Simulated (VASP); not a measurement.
Write the native input for VASP 6.6.1 that does the following.

* Task: single point
* Functional: PBE0
* Potentials or basis: VASP PAW PBE potentials, release 64 (Be, Cd, O)
* Cutoff: 520 eV
* k mesh: 6 × 6 × 4
* Occupations: gaussian, width 0.01 eV
* Spin: no spin polarisation
* Dipole correction: no
* Grid for exact exchange (PRECFOCK): Normal
* Further INCAR settings: ALGO = Normal; EDIFF = 1e-06; NBANDS = 21
* Share of exact exchange: 0.25

BeCdO2:

```
Be Cd O
1.0
     3.05030    0.00000    0.00000
    -1.52515    2.64164    0.00000
     0.00000    0.00000    5.44214
Be Cd O
1 1 2
Cartesian
  0.0000 1.7611 0.0795
  1.5251 0.8805 2.8392
  0.0000 1.7611 1.6251
  1.5251 0.8805 4.9800
```

These files were run (other wordings do the same):

POSCAR

```
BeCdO2
1.0
    3.0502977096      0.0000000000      0.0000000000
   -1.5251488548      2.6416353056      0.0000000000
    0.0000000000      0.0000000000      5.4421438919
Be Cd O
1 1 2
Direct
    0.3333333333      0.6666666667      0.0146124929
    0.6666666667      0.3333333333      0.5216999830
    0.3333333333      0.6666666667      0.2986104439
    0.6666666667      0.3333333333      0.9150770801
```

INCAR.step1

```
PREC = Accurate
ENCUT = 520
EDIFF = 1E-5
ISMEAR = 0
SIGMA = 0.01
LREAL = False
LASPH = True
NELM = 100
ALGO = Normal
ISIF = 2
LWAVE = True
LCHARG = False
GGA = PE
NBANDS = 21
```

INCAR.step2

```
PREC = Accurate
ENCUT = 520
EDIFF = 1E-6
ISMEAR = 0
SIGMA = 0.01
LREAL = False
LASPH = True
NELM = 100
ALGO = Normal
ISIF = 2
LWAVE = False
LCHARG = False
GGA = PE
LHFCALC = True
AEXX = 0.25
PRECFOCK = Normal
ISTART = 1
NBANDS = 21
```

KPOINTS

```
Automatic mesh
0
Gamma
  6 6 4
```

Potentials or basis: VASP PAW PBE potentials, release 64 (Be, Cd, O).

The run is started by

```sh
$ cat potpaw_PBE.64/Be/POTCAR potpaw_PBE.64/Cd/POTCAR potpaw_PBE.64/O/POTCAR > POTCAR
$ cp INCAR.step1 INCAR
$ mpirun -np 1 vasp_std > vasp.out
$ cp INCAR.step2 INCAR
$ mpirun -np 1 vasp_std > vasp.out
```

It gave:

```yaml
Pressure: 1.0 GPa
Largest_force: 0.119 eV/Å
Band_gap_on_the_k_mesh: 2.97 eV
```

Caveat: the PAW data sets were made with another functional, which shifts forces and pressure a little.

It took 45 min on 1 thread of AMD EPYC 9R45 96-Core Processor (Zen 5), on a shared host, peak memory 0.17 GiB.
